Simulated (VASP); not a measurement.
Input of a VASP 6.6.1 run:

The input INCAR:

```
SYSTEM = MgSe
  ALGO = Normal
  EDIFF = 1E-8
  ENCUT = 520
  GGA = PE
  GGA_COMPAT = .False.
  ISIF = 2
  ISMEAR = -1
  LASPH = .True.
  LCHARG = .False.
  LEFG = .True.
  LREAL = .False.
  LWAVE = .False.
  NBANDS = 16
  NELM = 120
  PREC = Accurate
  SIGMA = 0.01
```

The input KPOINTS:

```
k-points
0
Gamma
  7 7 4
  0 0 0
```

The input POSCAR:

```
MgSe
1.0
    4.2214672133      0.0000000000      0.0000000000
   -2.1107336067      3.6558978480      0.0000000000
    0.0000000000      0.0000000000      6.9530521866
Mg Se
2 2
Direct
    0.6666666667      0.3333333333      0.4983122400
    0.3333333333      0.6666666667      0.9983122400
    0.6666666667      0.3333333333      0.8766877600
    0.3333333333      0.6666666667      0.3766877600
```

Potentials or basis: VASP PAW PBE potentials, release 64 (Mg, Se).

Run with:

```console
$ cat potpaw_PBE.64/Mg/POTCAR potpaw_PBE.64/Se/POTCAR > POTCAR
$ mpirun -np 1 vasp_std > vasp.out
```

**Question.** Estimate the band gap on the k mesh.

**Answer.** 2.60 eV, direct.

**Question.** Estimate the largest force.

**Answer.** 0.109 eV/Å.

**Question.** Predict the pressure.

**Answer.** 0.2 GPa.

Stress tensor (GPa, compression positive):
```
 0.68  0.00  0.00
 0.00  0.68  0.00
 0.00  0.00 -0.86
```

Caveat: the cell differs from its parent crystal (zz strain of +2 %); without QUAD_EFG the Cq values of the log hold for a quadrupole moment of 1 mb, not for the nuclei.

Timing: the VASP run behind this (4 atoms in its input) needed 82 s of wall time on one MPI rank of Intel Xeon 8259CL. The host was shared with other jobs, which can slow a run.
